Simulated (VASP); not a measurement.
Here is a VASP 6.6.1 calculation.

POSCAR

```
Hf
1.0
    0.0000000000      3.2348718908      3.2348718908
    3.2348718908      0.0000000000      3.2348718908
    3.2348718908      3.2348718908      0.0000000000
Hf
2
Direct
    0.1250000000      0.1250000000      0.1250000000
    0.8750000000      0.8750000000      0.8750000000
```

Contents of INCAR.step1:

```
PREC = Accurate
ENCUT = 520
ISMEAR = -1
SIGMA = 0.1
LREAL = F
LASPH = T
NELM = 100
NBANDS = 17
GGA = PE
ALGO = Normal
EDIFF = 1E-4
LWAVE = T
LCHARG = F
```

File INCAR.step2:

```
PREC = Accurate
ENCUT = 520
EDIFF = 1E-7
ISMEAR = -1
SIGMA = 0.1
LREAL = F
LASPH = T
NELM = 100
ALGO = Normal
ISIF = 2
LWAVE = F
LCHARG = F
METAGGA = R2SCAN
LMIXTAU = T
NBANDS = 17
ISTART = 1
```

The input KPOINTS:

```
regular mesh
0
Gamma
  9 9 9
```

Potentials or basis: VASP PAW PBE potentials, release 64 (Hf_pv).

Run with:

```sh
$ cat potpaw_PBE.64/Hf_pv/POTCAR > POTCAR
$ cp INCAR.step1 INCAR
$ mpirun -np 1 vasp_std > vasp.out
$ cp INCAR.step2 INCAR
$ mpirun -np 1 vasp_std > vasp.out
```

(1) What does it give for the band gap on the k mesh?

(2) What does it give for the pressure?

Results:

(1) zero (bands 10 and 11 overlap by 0.66 eV).

(2) -0.1 GPa.

Caveat: the PAW data sets were made with another functional, which shifts forces and pressure a little; spin-orbit coupling is left out, which moves the levels of the heavy elements.

The r2SCAN single point behind this (2 atoms in its input) took 87 s (wall time) on one MPI rank of Intel Xeon 6975P-C (Granite Rapids). The host was shared with other jobs.
